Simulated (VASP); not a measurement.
A run of VASP 6.6.1 is set up as follows.

Contents of INCAR:

```
SYSTEM = Al3In
  PREC = Accurate
  ENCUT = 500
  EDIFF = 1E-6
  ISMEAR = 0
  SIGMA = 0.1
  LREAL = .FALSE.
  LASPH = .TRUE.
  NELM = 120
  ALGO = Normal
  ISIF = 2
  LWAVE = .FALSE.
  LCHARG = .FALSE.
  GGA = PE
  NBANDS = 19
  GGA_COMPAT = .FALSE.
```

The input KPOINTS:

```
regular mesh
0
G
  12 12 12
  0 0 0
```

Contents of POSCAR:

```
Al3In
1.0
    0.0000000000      3.4124556289      3.4124556289
    3.4124556289      0.0000000000      3.4124556289
    3.4124556289      3.4124556289      0.0000000000
Al In
3 1
Direct
    0.2500000000      0.2500000000      0.2500000000
    0.7500000000      0.7500000000      0.7500000000
    0.0000000000      0.0000000000      0.0000000000
    0.5000000000      0.5000000000      0.5000000000
```

Potentials or basis: VASP PAW PBE potentials, release 64 (Al, In_d).

Launch:

```bash
$ cat potpaw_PBE.64/Al/POTCAR potpaw_PBE.64/In_d/POTCAR > POTCAR
$ mpirun -np 1 vasp_std > vasp.out
```

(1) What does it give for the band gap on the k mesh?

(2) Predict the pressure.

Answers

(1) zero (bands 11 and 12 overlap by 2.34 eV).

(2) 0.0 GPa.

Caveat: spin-orbit coupling is left out, which moves the levels of the heavy elements.

Run time: the PBE single point behind this (4 atoms in its input) took 85 s (wall time) on one MPI rank of Intel Xeon 8481C. The host was shared with other jobs, which can slow a run.
